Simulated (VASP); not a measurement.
Here is a VASP 6.6.1 calculation.

POSCAR

```
Al
1.0
   -1.6067198614      1.6067198614      1.6067198614
    1.6067198614     -1.6067198614      1.6067198614
    1.6067198614      1.6067198614     -1.6067198614
Al
1
Direct
    0.0000000000      0.0000000000      0.0000000000
```

File INCAR.step1:

```
PREC = Accurate
ENCUT = 400
EDIFF = 1E-5
ISMEAR = 0
SIGMA = 0.1
LREAL = False
LASPH = True
NELM = 120
ALGO = Normal
ISIF = 2
LWAVE = True
LCHARG = False
NBANDS = 8
GGA = PE
GGA_COMPAT = False
```

The input INCAR.step2:

```
PREC = Accurate
ENCUT = 400
EDIFF = 1E-6
ISMEAR = 0
SIGMA = 0.1
LREAL = False
LASPH = True
NELM = 120
ALGO = Normal
ISIF = 2
LWAVE = False
LCHARG = False
GGA = PE
LHFCALC = True
HFSCREEN = 0.2079
PRECFOCK = Normal
NBANDS = 8
ISTART = 1
GGA_COMPAT = False
```

File KPOINTS:

```
regular mesh
0
Gamma
  8 8 8
```

Potentials or basis: VASP PAW PBE potentials, release 64 (Al).

Command:

```bash
$ cat potpaw_PBE.64/Al/POTCAR > POTCAR
$ cp INCAR.step1 INCAR
$ mpirun -np 1 vasp_std > vasp.out
$ cp INCAR.step2 INCAR
$ mpirun -np 1 vasp_std > vasp.out
```

Task: What does it give for the band gap on the k mesh?

Result: Zero (an odd number of electrons rules out a gap without spin polarisation).

Task: What does it give for the pressure?

Result: 1.3 GPa.

Caveat: the PAW data sets were made with another functional, which shifts forces and pressure a little.

Cost: the HSE06 single point behind this needed 4.5 min (wall time) on one MPI rank of Intel Xeon 8481C. The host was shared, so the time is rough.
